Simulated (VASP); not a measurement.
# BN in VASP: single point with PBE

Aim: the single point of BN with PBE.

All numbers are computed with VASP 6.6.1; they aren't measurements. Logs are shortened: lines on timing, memory, paths and dates and some standing lists are left out, and cuts for length are marked.

### Step 1. The cell of the first run

The cell holds a slab with vacuum, 18 atoms: a = 2.563 Å, b = 3.624 Å, c = 24.250 Å, α = 90.00°, β = 90.00°, γ = 90.00°.

### Step 2. Single point, PBE

INCAR

```
PREC = Accurate ; ENCUT = 520
EDIFF = 1E-6 ; ISMEAR = 0
SIGMA = 0.03 ; LREAL = F
LASPH = T ; NELM = 120
ALGO = Normal ; ISIF = 2
LWAVE = F ; LCHARG = F
LDIPOL = T ; IDIPOL = 3
DIPOL = 0.5 0.5 0.500 ; GGA = PE
NBANDS = 51 ; GGA_COMPAT = F
NELMDL = -8
```

KPOINTS

```
Automatic mesh
0
Gamma
  10 8 1
```

POSCAR

```
BN
1.0
    2.5625923802      0.0000000000      0.0000000000
    0.0000000000      3.6240528707      0.0000000000
    0.0000000000      0.0000000000     24.2503474353
B N
9 9
Direct
    0.0000000000      0.0000000000      0.2886556582
    0.5000000000      0.5000000000      0.3414907087
    0.0000000000      0.0000000000      0.3943298989
    0.5000000000      0.5000000000      0.4471649495
    0.0000000000      0.0000000000      0.5000000000
    0.5000000000      0.5000000000      0.5528350505
    0.0000000000      0.0000000000      0.6056742408
    0.5000000000      0.5000000000      0.6585092913
    0.0000000000      0.0000000000      0.7113443418
    0.5000000000      0.2500000000      0.2886556582
    0.0000000000      0.7500000000      0.3414907087
    0.5000000000      0.2500000000      0.3943298989
    0.0000000000      0.7500000000      0.4471649495
    0.5000000000      0.2500000000      0.5000000000
    0.0000000000      0.7500000000      0.5528350505
    0.5000000000      0.2500000000      0.6056742408
    0.0000000000      0.7500000000      0.6585092913
    0.5000000000      0.2500000000      0.7113443418
```

Potentials or basis: VASP PAW PBE potentials, release 64 (B, N).

The run is started by

```
cat potpaw_PBE.64/B/POTCAR potpaw_PBE.64/N/POTCAR > POTCAR
mpirun -np 1 vasp_std > vasp.out
```

OUTCAR:

```text
PREC = Accurate
   ENCUT = 520
   EDIFF = 1E-6
   ISMEAR = 0
   LREAL = F
   LASPH = T
   NELM = 120
   ISIF = 2
   GGA = PE
   NELMDL = -8

 ion  position               nearest neighbor table
   1  0.000  0.000  0.289-  11 1.57  10 1.57  10 1.57
   2  0.500  0.500  0.341-  10 1.57  11 1.57  11 1.57  12 1.57
   3  0.000  0.000  0.394-  13 1.57  12 1.57  12 1.57  11 1.57
   4  0.500  0.500  0.447-  14 1.57  12 1.57  13 1.57  13 1.57
   5  0.000  0.000  0.500-  13 1.57  15 1.57  14 1.57  14 1.57
   6  0.500  0.500  0.553-  14 1.57  15 1.57  15 1.57  16 1.57
   7  0.000  0.000  0.606-  17 1.57  16 1.57  16 1.57  15 1.57
   8  0.500  0.500  0.659-  16 1.57  18 1.57  17 1.57  17 1.57
   9  0.000  0.000  0.711-  17 1.57  18 1.57  18 1.57
  10  0.500  0.250  0.289-   2 1.57   1 1.57   1 1.57
  11  0.000  0.750  0.341-   1 1.57   2 1.57   2 1.57   3 1.57
  12  0.500  0.250  0.394-   4 1.57   3 1.57   3 1.57   2 1.57
  13  0.000  0.750  0.447-   5 1.57   3 1.57   4 1.57   4 1.57
  14  0.500  0.250  0.500-   4 1.57   6 1.57   5 1.57   5 1.57
  15  0.000  0.750  0.553-   5 1.57   6 1.57   6 1.57   7 1.57
  16  0.500  0.250  0.606-   8 1.57   7 1.57   7 1.57   6 1.57
  17  0.000  0.750  0.659-   7 1.57   9 1.57   8 1.57   8 1.57
  18  0.500  0.250  0.711-   8 1.57   9 1.57   9 1.57

  LATTYP: Found a simple orthorhombic cell.
 ALAT       =     2.5625923802
 B/A-ratio  =     1.4142135514
 C/A-ratio  =     9.4632090623

  Lattice vectors:

 A1 = (   2.5625923802,   0.0000000000,   0.0000000000)
 A2 = (   0.0000000000,   3.6240528707,   0.0000000000)
 A3 = (   0.0000000000,   0.0000000000,  24.2503474353)

Analysis of symmetry for initial positions (statically):
=====================================================================
 Subroutine PRICEL returns:
 Original cell was already a primitive cell.

 Routine SETGRP: Setting up the symmetry group for a
 simple orthorhombic supercell.

 Subroutine GETGRP returns: Found  4 space group operations
 (whereof  4 operations were pure point group operations)
 out of a pool of  8 trial point group operations.

The static configuration has the point symmetry C_2v.

Analysis of symmetry for dynamics (positions and initial velocities):
=====================================================================
 Subroutine PRICEL returns:
 Original cell was already a primitive cell.

 Routine SETGRP: Setting up the symmetry group for a
 simple orthorhombic supercell.

 Subroutine GETGRP returns: Found  4 space group operations
 (whereof  4 operations were pure point group operations)
 out of a pool of  8 trial point group operations.

The dynamic configuration has the point symmetry C_2v.

 Subroutine INISYM returns: Found  4 space group operations
 (whereof  4 operations are pure point group operations),
 and found     1 'primitive' translations

----------------------------------------------------------------------------------------

                                     Primitive cell

  volume of cell :     225.2123

  direct lattice vectors                    reciprocal lattice vectors
     2.562592380  0.000000000  0.000000000     0.390229834  0.000000000  0.000000000
     0.000000000  3.624052871  0.000000000     0.000000000  0.275934164  0.000000000
     0.000000000  0.000000000 24.250347435     0.000000000  0.000000000  0.041236523

  length of vectors
     2.562592380  3.624052871 24.250347435     0.390229834  0.275934164  0.041236523

  position of ions in fractional coordinates (direct lattice)
     0.000000000  0.000000000  0.288655658
     0.500000000  0.500000000  0.341490709
     0.000000000  0.000000000  0.394329899
     0.500000000  0.500000000  0.447164949
     0.000000000  0.000000000  0.500000000
     0.500000000  0.500000000  0.552835051
[... 10 lines left out ...]
     0.000000000  0.750000000  0.658509291
     0.500000000  0.250000000  0.711344342

  ion indices of the primitive-cell ions
   primitive index   ion index
                 1           1
                 2           2
                 3           3
                 4           4
                 5           5
                 6           6
[... 10 lines left out ...]
                17          17
                18          18

----------------------------------------------------------------------------------------

 KPOINTS: Automatic mesh

Automatic generation of k-mesh.
 Grid dimensions read from file:
 generate k-points for:   10    8    1

 Generating k-lattice:

  Cartesian coordinates                     Fractional coordinates (reciprocal lattice)
     0.039022983  0.000000000  0.000000000     0.100000000  0.000000000  0.000000000
     0.000000000  0.034491771  0.000000000     0.000000000  0.125000000  0.000000000
     0.000000000  0.000000000  0.041236523     0.000000000  0.000000000  1.000000000

  Length of vectors
     0.039022983  0.034491771  0.041236523

  Shift w.r.t. Gamma in fractional coordinates (k-lattice)
     0.000000000  0.000000000  0.000000000

 Subroutine IBZKPT returns following result:
 ===========================================

 Found     30 irreducible k-points:

 Following reciprocal coordinates:
            Coordinates               Weight
  0.000000  0.000000  0.000000      1.000000
  0.100000  0.000000  0.000000      2.000000
  0.200000  0.000000  0.000000      2.000000
  0.300000  0.000000  0.000000      2.000000
  0.400000  0.000000  0.000000      2.000000
  0.500000  0.000000  0.000000      1.000000
[... 16 lines left out ...]
  0.400000  0.375000  0.000000      4.000000
  0.500000  0.375000  0.000000      2.000000
 [... further k-points ...]
   k-points           NKPTS =     30   k-points in BZ     NKDIM =     30   number of bands    NBANDS=     51
   number of dos      NEDOS =    301   number of ions     NIONS =     18
   total plane-waves  NPLWV = 100800
   dimension x,y,z NGX =    20 NGY =   28 NGZ =  180
   dimension x,y,z NGXF=    40 NGYF=   56 NGZF=  360
   ions per type =               9   9
   NGX,Y,Z   is equivalent  to a cutoff of  12.97, 12.84, 12.34 a.u.
   NGXF,Y,Z  is equivalent  to a cutoff of  25.95, 25.69, 24.68 a.u.
 SYSTEM =  unknown system
   PREC   = accura    normal or accurate (medium, high low for compatibility)
   ISTART =      0    job   : 0-new  1-cont  2-samecut
   ICHARG =      2    charge: 1-file 2-atom 10-const
   ISPIN  =      1    spin polarized calculation?
   LNONCOLLINEAR =      F non collinear calculations
   LSORBIT =      F    spin-orbit coupling
   LASPH  =      T    aspherical Exc in radial PAW
   ENCUT  =  520.0 eV  38.22 Ry    6.18 a.u.   4.76  6.74 45.09*2*pi/ulx,y,z
   NELM   =    120;   NELMIN=  2; NELMDL= -8     # of ELM steps
   EDIFF  = 0.1E-05   stopping-criterion for ELM
   LREAL  =      F    real-space projection
   EDIFFG = 0.1E-04   stopping-criterion for IOM
   NSW    =      0    number of steps for IOM
   IBRION =     -1    ionic relax: 0-MD 1-quasi-New 2-CG
   NFREE  =      0    steps in history (QN), initial steepest desc. (CG)
   ISIF   =      2    stress and relaxation
   ISYM   =      2    0-nonsym 1-usesym 2-fastsym
   POTIM  = 0.5000    time-step for ionic-motion
   TEBEG  =    0.0;   TEEND  =   0.0 temperature during run
   PSTRESS=    0.0 pullay stress
   NELECT =      72.0000    total number of electrons
   NUPDOWN=      -1.0000    fix difference up-down
   EMIN   =  10.00;   EMAX   =-10.00  energy-range for DOS
   EFERMI =   0.00;   METHOD = LEGACY
   ISMEAR =     0;   SIGMA  =   0.03  broadening in eV -4-tet -1-fermi 0-gaus
   EFERMI_NEDOS =   21; number of points for ismear=-14 and -15
   IALGO  =     38    algorithm
   IMIX   =      4    mixing-type and parameters
     AMIX     =   0.40;   BMIX     =  1.00
     AMIX_MAG =   1.60;   BMIX_MAG =  1.00
  volume/ion in A,a.u.               =      12.51        84.43
  Fermi-wavevector in a.u.,A,eV,Ry     =   1.119408  2.115374 17.049104  1.253074
  Thomas-Fermi vector in A             =   2.256047
   LORBIT       =      0    0 simple, 1 ext, 2 COOP (PROOUT), +10 PAW based schemes
   GGA     = PE    functional components
   LHFCALC =     F    Hartree Fock is set to
   AEXX    =    0.0000 exact exchange contribution
   IVDW    =     0    specifies the selected vdW correction
   LEPSILON=     F    determine dielectric tensor
   LRPA    =     F    only Hartree local field effects (RPA)
 non-spin polarized calculation
 Gauss-broadening in eV      SIGMA  =   0.03
  energy-cutoff  :      520.00
  volume of cell :      225.21
 maximum number of plane-waves:      6103
 NGX is ok and might be reduce to    20
   NGX =  9   NGY = 13   NGZ = 91

 number of electron      72.0000001 magnetization

 dipolmoment           0.000000      0.000000     -0.000777 electrons x Angstroem

 Free energy of the ion-electron system (eV)
  ---------------------------------------------------
  ext. energy  EPLUGINS =         0.00000000
  ---------------------------------------------------
  free energy    TOTEN  =      -151.69135611 eV

  energy without entropy =     -151.69135611  energy(sigma->0) =     -151.69135611

 E-fermi :   0.7012     XC(G=0):  -6.8883

 val. band max:        0.5273468365   @ k =   0.5000   0.5000   0.0000
 cond. band min:       2.6529821069   @ k =   0.5000   0.0000   0.0000
 fundamental gap:      2.1256352705
 Fermi energy:         0.7012164461

 k-point     1 :       0.0000    0.0000    0.0000
  band No.  band energies     occupation
      1     -19.8376      2.00000
      2     -19.2156      2.00000
      3     -18.3017      2.00000
      4     -17.1395      2.00000
      5     -15.8269      2.00000
      6     -14.7609      2.00000
[... 40 lines left out ...]
     47       9.1825      0.00000
     48       9.4084      0.00000
[... 1171 lines left out ...]
     47      10.4409      0.00000
     48      10.8808      0.00000

 [... further k-points ...]

 [bands above 48 left out]

------------------------ aborting loop because EDIFF is reached ----------------------------------------

 vacuum level on the upper side and lower side of the slab       (xc-potential included)        -0.138        -0.123

  FORCE on cell =-STRESS in cart. coord.  units (eV):
  Direction    XX          YY          ZZ          XY          YZ          ZX
  --------------------------------------------------------------------------------------
  -------------------------------------------------------------------------------------
  Total       -5.4534604     -7.2541361     -4.3354374      0.0000000      0.0000000      0.0000000
  in kB      -38.7963374    -51.6064827    -30.8426356      0.0000000      0.0000000      0.0000000
  external PRESSURE =     -40.4151519 kB  Pullay stress =       0.0000000 kB

 VOLUME and BASIS-vectors are now :
 -----------------------------------------------------------------------------
  energy-cutoff  :      520.00
  volume of cell :      225.21
      direct lattice vectors                 reciprocal lattice vectors
     2.562592380  0.000000000  0.000000000     0.390229834  0.000000000  0.000000000
     0.000000000  3.624052871  0.000000000     0.000000000  0.275934164  0.000000000
     0.000000000  0.000000000 24.250347435     0.000000000  0.000000000  0.041236523

 POSITION                                       TOTAL-FORCE (eV/Angst)
 -----------------------------------------------------------------------------------
      0.00000      0.00000      7.00000         0.000000      4.955006      3.778759
      1.28130      1.81203      8.28127         0.000000     -0.344760     -0.680242
      0.00000      0.00000      9.56264         0.000000      0.530702      0.048905
      1.28130      1.81203     10.84391         0.000000     -0.096433     -0.006669
      0.00000      0.00000     12.12517         0.000000      0.106939      0.000000
      1.28130      1.81203     13.40644         0.000000     -0.096433      0.006669
[... 10 lines left out ...]
      0.00000      2.71804     15.96908         0.000000     -1.267284      1.451521
      1.28130      0.90601     17.25035         0.000000     -3.687660      1.904106
 -----------------------------------------------------------------------------------
    total drift:                                0.000000      0.000075     -0.162656

  FREE ENERGIE OF THE ION-ELECTRON SYSTEM (eV)
  ---------------------------------------------------
  free  energy   TOTEN  =      -151.6913561098 eV

  energy  without entropy=     -151.6913561098  energy(sigma->0) =     -151.69135611

 vacuum level on the upper side and lower side of the slab         6.339         6.355
```

Run time: 20 min. Hardware: 1 thread of Oxide Virtual Turin-like, shared host; peak memory 0.4 GiB.

What came out:

- Free energy: -151.6914 eV
- Largest force: 6.231 eV/Å
- Band gap on the k mesh: 2.13 eV (least direct gap 2.32 eV)

Forces on the atoms (eV/Å):
```
B    0.000  4.955  3.779
B    0.000 -0.345 -0.680
B    0.000  0.531  0.049
B    0.000 -0.096 -0.007
B    0.000  0.107  0.000
B    0.000 -0.096  0.007
B    0.000  0.531 -0.049
B    0.000 -0.345  0.680
B    0.000  4.955 -3.779
N    0.000 -3.688 -1.904
N    0.000 -1.267 -1.452
N    0.000 -0.051  0.271
N    0.000 -0.096 -0.114
N    0.000  0.008  0.000
N    0.000 -0.096  0.114
N    0.000 -0.051 -0.271
N    0.000 -1.267  1.452
N    0.000 -3.688  1.904
```

Levels at points of the mesh, in eV from the valence-band top:
| k point | band 33 | band 34 | band 35 | band 36 | band 37 | band 38 | band 39 | band 40 |
| --- | --- | --- | --- | --- | --- | --- | --- | --- |
| (0.00, 0.00, 0.00) | -0.35 | -0.31 | -0.29 | -0.09 | 2.86 | 2.98 | 4.60 | 5.43 |
| (0.50, 0.00, 0.00) | -3.17 | -3.13 | -0.28 | -0.20 | 2.13 | 2.15 | 4.43 | 4.79 |
| (0.00, 0.50, 0.00) | -1.53 | -1.51 | -0.41 | -0.37 | 2.24 | 2.27 | 6.76 | 7.03 |
| (0.50, 0.50, 0.00) | -2.57 | -2.53 | -0.09 | 0.00 | 2.56 | 2.60 | 9.11 | 9.13 |
